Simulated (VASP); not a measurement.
Runs of VASP 6.6.1 on SnTe. The structure is that of space group Fm-3m (No. 225), or close to it. The cells are those of the table. 

```tsv
cell	gap on the mesh (eV)	pressure (GPa)
a = 4.475 Å, angles 60.0, 60.0, 90.0°, 2 atoms	0.08	-2.0
a = 4.203 Å, angles 60.0, 60.0, 90.0°, 2 atoms	(a)	(b)
a = 4.135 Å, angles 60.0, 60.0, 90.0°, 2 atoms	none	15.0
a = 4.356 Å, angles 60.0, 60.0, 90.0°, 2 atoms	(c)	2.1
```

Alike in all rows: task single point; level LDA; potentials or basis VASP PAW LDA potentials, release 64 (Sn_d, Te); no spin polarisation; k mesh 10 × 10 × 10; cutoff (eV) 500; smearing gaussian 0.01 eV.

Question: Estimate the missing entries.

Answer: (a) 0.13; (b) 10.1; (c) 0.32.

Caveats: semilocal functionals underestimate gaps, and a narrow one can read as zero; spin-orbit coupling is left out, which moves the levels of the heavy elements; the cell stands under pressure (at least some runs).

A k mesh can miss the band edges, and the runs leave out spin-orbit coupling on Sn, Te.

A gap of «none» marks levels without a gap at the run's occupations.

Timing: 4 timed runs behind this (LDA single point; inputs of 2 atoms) took 22 to 90 s of wall time each, on one MPI rank of Intel Xeon 8481C. Launch command: `mpirun -np 1 vasp_std > vasp.out`. The hosts were shared, so the times are rough.
